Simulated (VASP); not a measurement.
# InSb3 in VASP: further runs, part 3 of 3

VASP 6.6.1. The steps go on from the part before.

## (5) Single point, PBEsol+D3(BJ) (atoms displaced along several vibrational modes)

File INCAR:

```
SYSTEM = InSb3
  PREC = Accurate
  ENCUT = 500
  EDIFF = 1E-6
  ISMEAR = 0
  SIGMA = 0.15
  LREAL = .False.
  LASPH = .True.
  NELM = 120
  ALGO = Normal
  ISIF = 2
  LWAVE = .False.
  LCHARG = .True.
  GGA = PS
  IVDW = 12
  LELF = .True.
  LVHAR = .True.
  NBANDS = 38
  GGA_COMPAT = .False.
```

File KPOINTS:

```
regular mesh
0
Gamma
  8 6 6
  0 0 0
```

File POSCAR:

```
InSb3
1.0
   -4.6518153976      0.0000000000      0.0000000000
    0.0000000000      4.6518153976      4.6518153976
    0.0000000000      4.6518153976     -4.6518153976
In Sb
2 6
Direct
    0.0000000000     -0.0083233346      0.0083233346
    0.0000000000      0.5083233346      0.4916766654
    0.5000000000      0.2436798868      0.7436798868
    0.5000000000      0.7563201132      0.2563201132
    0.0000000000      0.4914012065     -0.0085987935
    0.0000000000      0.0085987935      0.5085987935
    0.5000000000      0.2563201132      0.2436798868
    0.5000000000      0.7436798868      0.7563201132
```

Potentials or basis: VASP PAW PBE potentials, release 64 (In_d, Sb).

Command:

```bash
$ cat potpaw_PBE.64/In_d/POTCAR potpaw_PBE.64/Sb/POTCAR > POTCAR
$ mpirun -np 1 vasp_std > vasp.out
```

OUTCAR:

```text
SYSTEM = InSb3
   PREC = Accurate
   ENCUT = 500
   EDIFF = 1E-6
   ISMEAR = 0
   LREAL = .False.
   LASPH = .True.
   NELM = 120
   ISIF = 2
   GGA = PS
   IVDW = 12
 IVDW          = 12

 ion  position               nearest neighbor table
   1  0.000  0.992  0.008-   4 3.24   4 3.24   8 3.29   8 3.29   6 3.29   5 3.29   7 3.29   7 3.29
                             5 3.29   6 3.29   3 3.35   3 3.35
   2  0.000  0.508  0.492-   4 3.24   4 3.24   7 3.29   7 3.29   6 3.29   5 3.29   8 3.29   8 3.29
                             5 3.29   6 3.29   3 3.35   3 3.35
   3  0.500  0.244  0.744-   6 3.19   6 3.19   5 3.27   5 3.27   7 3.29   8 3.29   7 3.29   8 3.29
                             1 3.35   2 3.35   1 3.35   2 3.35
   4  0.500  0.756  0.256-   1 3.24   2 3.24   1 3.24   2 3.24   8 3.29   7 3.29   7 3.29   8 3.29
                             6 3.30   6 3.30   5 3.39   5 3.39
   5  0.000  0.491  0.991-   7 3.25   8 3.25   7 3.25   8 3.25   3 3.27   3 3.27   1 3.29   2 3.29
                             1 3.29   2 3.29   4 3.39   4 3.39
   6  0.000  0.009  0.509-   3 3.19   3 3.19   1 3.29   2 3.29   2 3.29   1 3.29   4 3.30   4 3.30
                             7 3.33   8 3.33   7 3.33   8 3.33
   7  0.500  0.256  0.244-   5 3.25   5 3.25   2 3.29   2 3.29   3 3.29   4 3.29   4 3.29   3 3.29
                             1 3.29   1 3.29   6 3.33   6 3.33
   8  0.500  0.744  0.756-   5 3.25   5 3.25   1 3.29   1 3.29   4 3.29   3 3.29   4 3.29   3 3.29
                             2 3.29   2 3.29   6 3.33   6 3.33

  LATTYP: Found a simple tetragonal cell.
 ALAT       =     6.5786604249
 C/A-ratio  =     0.7071067812

  Lattice vectors:

 A1 = (   0.0000000000,   4.6518153976,   4.6518153976)
 A2 = (   0.0000000000,   4.6518153976,  -4.6518153976)
 A3 = (  -4.6518153976,   0.0000000000,   0.0000000000)

Analysis of symmetry for initial positions (statically):
=====================================================================
 Subroutine PRICEL returns:
 Original cell was already a primitive cell.

 Routine SETGRP: Setting up the symmetry group for a
 simple tetragonal supercell.

 Subroutine GETGRP returns: Found  4 space group operations
 (whereof  2 operations were pure point group operations)
 out of a pool of 16 trial point group operations.

The static configuration has the point symmetry C_1h.
 The point group associated with its full space group is C_2v.

Analysis of symmetry for dynamics (positions and initial velocities):
=====================================================================
 Subroutine PRICEL returns:
 Original cell was already a primitive cell.

 Routine SETGRP: Setting up the symmetry group for a
 simple tetragonal supercell.

 Subroutine GETGRP returns: Found  4 space group operations
 (whereof  2 operations were pure point group operations)
 out of a pool of 16 trial point group operations.

The dynamic configuration has the point symmetry C_1h.
 The point group associated with its full space group is C_2v.

 Subroutine INISYM returns: Found  4 space group operations
 (whereof  2 operations are pure point group operations),
 and found     1 'primitive' translations

----------------------------------------------------------------------------------------

                                     Primitive cell

[... 81 lines left out ...]
  0.125000  0.166667  0.166667      4.000000
  0.125000 -0.166667  0.166667      4.000000
 [... further k-points ...]
   k-points           NKPTS =     65   k-points in BZ     NKDIM =     65   number of bands    NBANDS=     38
   number of dos      NEDOS =    301   number of ions     NIONS =      8
   total plane-waves  NPLWV =  82944
   dimension x,y,z NGX =    36 NGY =   48 NGZ =   48
   dimension x,y,z NGXF=    72 NGYF=   96 NGZF=   96
   ions per type =               2   6
   NGX,Y,Z   is equivalent  to a cutoff of  12.87, 12.13, 12.13 a.u.
   NGXF,Y,Z  is equivalent  to a cutoff of  25.73, 24.26, 24.26 a.u.
 SYSTEM =  InSb3
   PREC   = accura    normal or accurate (medium, high low for compatibility)
   ISTART =      0    job   : 0-new  1-cont  2-samecut
   ICHARG =      2    charge: 1-file 2-atom 10-const
   ISPIN  =      1    spin polarized calculation?
   LNONCOLLINEAR =      F non collinear calculations
   LSORBIT =      F    spin-orbit coupling
   LASPH  =      T    aspherical Exc in radial PAW
   ENCUT  =  500.0 eV  36.75 Ry    6.06 a.u.   8.48 11.99 11.99*2*pi/ulx,y,z
   NELM   =    120;   NELMIN=  2; NELMDL= -5     # of ELM steps
   EDIFF  = 0.1E-05   stopping-criterion for ELM
   LREAL  =      F    real-space projection
   EDIFFG = 0.1E-04   stopping-criterion for IOM
   NSW    =      0    number of steps for IOM
   IBRION =     -1    ionic relax: 0-MD 1-quasi-New 2-CG
   NFREE  =      0    steps in history (QN), initial steepest desc. (CG)
   ISIF   =      2    stress and relaxation
   ISYM   =      2    0-nonsym 1-usesym 2-fastsym
   POTIM  = 0.5000    time-step for ionic-motion
   TEBEG  =    0.0;   TEEND  =   0.0 temperature during run
   PSTRESS=    0.0 pullay stress
   NELECT =      56.0000    total number of electrons
   NUPDOWN=      -1.0000    fix difference up-down
   EMIN   =  10.00;   EMAX   =-10.00  energy-range for DOS
   EFERMI =   0.00;   METHOD = LEGACY
   ISMEAR =     0;   SIGMA  =   0.15  broadening in eV -4-tet -1-fermi 0-gaus
   EFERMI_NEDOS =   21; number of points for ismear=-14 and -15
   IALGO  =     38    algorithm
   IMIX   =      4    mixing-type and parameters
     AMIX     =   0.40;   BMIX     =  1.00
     AMIX_MAG =   1.60;   BMIX_MAG =  1.00
  volume/ion in A,a.u.               =      25.17       169.83
  Fermi-wavevector in a.u.,A,eV,Ry     =   1.068657  2.019469 15.538234  1.142028
  Thomas-Fermi vector in A             =   2.204312
   LORBIT       =      0    0 simple, 1 ext, 2 COOP (PROOUT), +10 PAW based schemes
   GGA     = PS    functional components
   LHFCALC =     F    Hartree Fock is set to
   AEXX    =    0.0000 exact exchange contribution
   IVDW    =    12    specifies the selected vdW correction
   LEPSILON=     F    determine dielectric tensor
   LRPA    =     F    only Hartree local field effects (RPA)
 non-spin polarized calculation
 Gauss-broadening in eV      SIGMA  =   0.15
  energy-cutoff  :      500.00
  volume of cell :      201.32
 maximum number of plane-waves:      5138
 NGX is ok and might be reduce to    36

 number of electron      55.9999984 magnetization

 Free energy of the ion-electron system (eV)
  ---------------------------------------------------
  ext. energy  EPLUGINS =         0.00000000
  ---------------------------------------------------
  free energy    TOTEN  =       -32.05874153 eV

  energy without entropy =      -32.02411473  energy(sigma->0) =      -32.04142813

 E-fermi :   8.9037     XC(G=0): -10.6154

 val. band max:        8.8913811071   @ k =   0.1250   0.3333   0.0000
 cond. band min:       8.9060770572   @ k =   0.0000   0.1667   0.1667
 fundamental gap:      0.0146959501
 Fermi energy:         8.9036754449

 k-point     1 :       0.0000    0.0000    0.0000
  band No.  band energies     occupation
      1      -5.6446      2.00000
      2      -5.6081      2.00000
      3      -5.6080      2.00000
      4      -5.5989      2.00000
      5      -5.5978      2.00000
      6      -5.5867      2.00000
[... 973 lines left out ...]
     37      11.8800      0.00000
     38      13.8878      0.00000

 [... further k-points ...]

------------------------ aborting loop because EDIFF is reached ----------------------------------------

 Edisp (eV)   -3.98827

 E8    (eV) :    -2.7710

  FORCE on cell =-STRESS in cart. coord.  units (eV):
  Direction    XX          YY          ZZ          XY          YZ          ZX
  --------------------------------------------------------------------------------------
  -------------------------------------------------------------------------------------
  Total      -0.10906    -0.04351    -0.14810     0.00000     0.00000     0.00000
  in kB      -0.86790    -0.34629    -1.17858     0.00000     0.00000     0.00000
  external pressure =       -0.80 kB  Pullay stress =        0.00 kB

 VOLUME and BASIS-vectors are now :
 -----------------------------------------------------------------------------
  energy-cutoff  :      500.00
  volume of cell :      201.32
      direct lattice vectors                 reciprocal lattice vectors
    -4.651815398  0.000000000  0.000000000    -0.214969837  0.000000000  0.000000000
     0.000000000  4.651815398  4.651815398     0.000000000  0.107484919  0.107484919
     0.000000000  4.651815398 -4.651815398     0.000000000  0.107484919 -0.107484919

 POSITION                                       TOTAL-FORCE (eV/Angst)
 -----------------------------------------------------------------------------------
      0.00000      4.65182      4.57438         0.000000     -0.001161      0.009322
      0.00000      4.65182      0.07744         0.000000     -0.001161     -0.009322
     -2.32591      4.59302     -2.32591         0.000000     -0.006334      0.000000
     -2.32591      4.71062      2.32591         0.000000      0.026515      0.000000
      0.00000      6.89772     -2.32591         0.000000      0.006991      0.000000
      0.00000      2.40591     -2.32591         0.000000     -0.020199      0.000000
     -2.32591      2.32591      0.05880         0.000000     -0.002326      0.020408
     -2.32591      6.97772     -0.05880         0.000000     -0.002326     -0.020408
 -----------------------------------------------------------------------------------
    total drift:                                0.000000     -0.000032      0.000000

  FREE ENERGIE OF THE ION-ELECTRON SYSTEM (eV)
  ---------------------------------------------------
  free  energy   TOTEN  =       -36.0470140415 eV

  energy  without entropy=      -36.0123872416  energy(sigma->0) =      -36.02970064
```

Run time: 5.6 min. Hardware: 1 thread of Oxide Virtual Turin-like, shared host; peak memory 0.49 GiB.

Results:

| Quantity | Value |
| --- | --- |
| Free energy | -36.0470 eV |
| Pressure | -0.1 GPa |
| Largest force | 0.027 eV/Å |
| Band gap on the k mesh | zero (bands 28 and 29 overlap by 2.12 eV) |
| Dispersion energy per atom | -0.499 eV |

Forces on the atoms (eV/Å):
```
In   0.000 -0.001  0.009
In   0.000 -0.001 -0.009
Sb   0.000 -0.006  0.000
Sb   0.000  0.027  0.000
Sb   0.000  0.007  0.000
Sb   0.000 -0.020  0.000
Sb   0.000 -0.002  0.020
Sb   0.000 -0.002 -0.020
```

Levels at points of the mesh, in eV from the Fermi level:
```csv
k point,band 26,band 27,band 28,band 29,band 30,band 31
"(0.00, 0.00, 0.00)",-1.23,-1.20,-0.29,0.53,0.55,0.55
"(0.50, 0.00, 0.00)",-2.36,-1.28,-1.03,2.45,2.46,2.54
"(0.00, 0.50, 0.00)",-1.21,-0.59,-0.53,0.28,0.47,0.50
"(0.50, 0.50, 0.00)",-1.20,-0.13,-0.11,1.14,1.30,1.91
"(0.00, 0.50, 0.50)",-2.36,-1.31,-1.24,-1.03,-1.00,2.45
"(0.50, 0.50, 0.50)",-1.40,-1.22,-1.20,-1.20,-1.15,-0.29
```

Caveat: the cell differs from its parent crystal (atoms displaced along several vibrational modes); the PAW data sets were made with another functional, which shifts forces and pressure a little; spin-orbit coupling is left out, which moves the levels of the heavy elements.

## (6) Summary

| cell | gap on the mesh (eV) | pressure (GPa) | largest force (eV/Å) |
| --- | --- | --- | --- |
| as given, atomic positions A | none | 0.0 | 0.04 |
| as given, atomic positions B | none | 0.0 | 0.09 |
| as given, atomic positions C | none | 0.5 | 0.33 |
| as given, atomic positions D | none | -0.1 | 0.03 |

Alike in all rows: task single point; level PBEsol+D3(BJ); potentials or basis VASP PAW PBE potentials, release 64 (In_d, Sb); no spin polarisation; k mesh 8 × 6 × 6; cutoff (eV) 500; smearing gaussian 0.15 eV.

Caveats: the PAW data sets were made with another functional, which shifts forces and pressure a little; spin-orbit coupling is left out, which moves the levels of the heavy elements.

Total energies depend on the potentials used, so only differences within one code and one set of settings carry meaning.

The gap in the log of VASP goes by the Fermi energy; the results here count the filled bands.